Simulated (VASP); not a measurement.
Set up this calculation in VASP 6.6.1, as the native input.

```yaml
Task: single point
Functional: PBE
Dispersion: D3(BJ)
Potentials_or_basis: VASP PAW PBE potentials, release 64 (W_sv, C, O)
Cutoff: 520 eV
k_mesh: 15 × 15 × 1
Occupations: gaussian, width 0.1 eV
Spin: no spin polarisation
Dipole_correction: yes
Further_INCAR_settings: ALGO = Normal; EDIFF = 1e-06; NBANDS = 30
```

The structure of W2CO2 lies in POSCAR:

```
W2CO2
1.0
    3.2181908717      0.0000000000      0.0000000000
   -1.6090954359      2.7870350491      0.0000000000
    0.0000000000      0.0000000000     34.0000000000
W C O
2 1 2
Direct
    0.3333333333      0.6666666667      0.5315842593
    0.6666666667      0.3333333333      0.4684157407
    0.0000000000      0.0000000000      0.5000000000
    0.6666666667      0.3333333333      0.5636170853
    0.3333333333      0.6666666667      0.4363829147
```

This cell differs from its parent crystal: biaxial strain +0.040, then relaxed in part.

The input as run:

INCAR

```
ALGO = Normal ; DIPOL = 0.5 0.5 0.500
EDIFF = 1E-6 ; ENCUT = 520
GGA = PE ; IDIPOL = 3
ISIF = 2 ; ISMEAR = 0
IVDW = 12 ; LASPH = T
LCHARG = F ; LDIPOL = T
LREAL = F ; LWAVE = F
NBANDS = 30 ; NELM = 100
PREC = Accurate ; SIGMA = 0.1
```

KPOINTS

```
k-points
0
Gamma
  15 15 1
```

Potentials or basis: VASP PAW PBE potentials, release 64 (W_sv, C, O).

Launch:

```console
$ cat potpaw_PBE.64/W_sv/POTCAR potpaw_PBE.64/C/POTCAR potpaw_PBE.64/O/POTCAR > POTCAR
$ mpirun -np 1 vasp_std > vasp.out
```

Results of the run:

The largest force is 0.082 eV/Å and the band gap on the k mesh is zero (band 22 reaches -3.07 eV, above the bottom of band 23 at -3.85 eV). The dispersion energy per atom is -0.218 eV.

Caveat: the cell differs from its parent crystal (biaxial strain +0.040, then relaxed in part); spin-orbit coupling is left out, which moves the levels of the heavy elements.

Run time: 5.3 min on 1 thread of Intel(R) Xeon(R) Platinum 8259CL CPU @ 2.50GHz (Skylake/Cascade Lake) (shared host), peak memory 0.53 GiB.
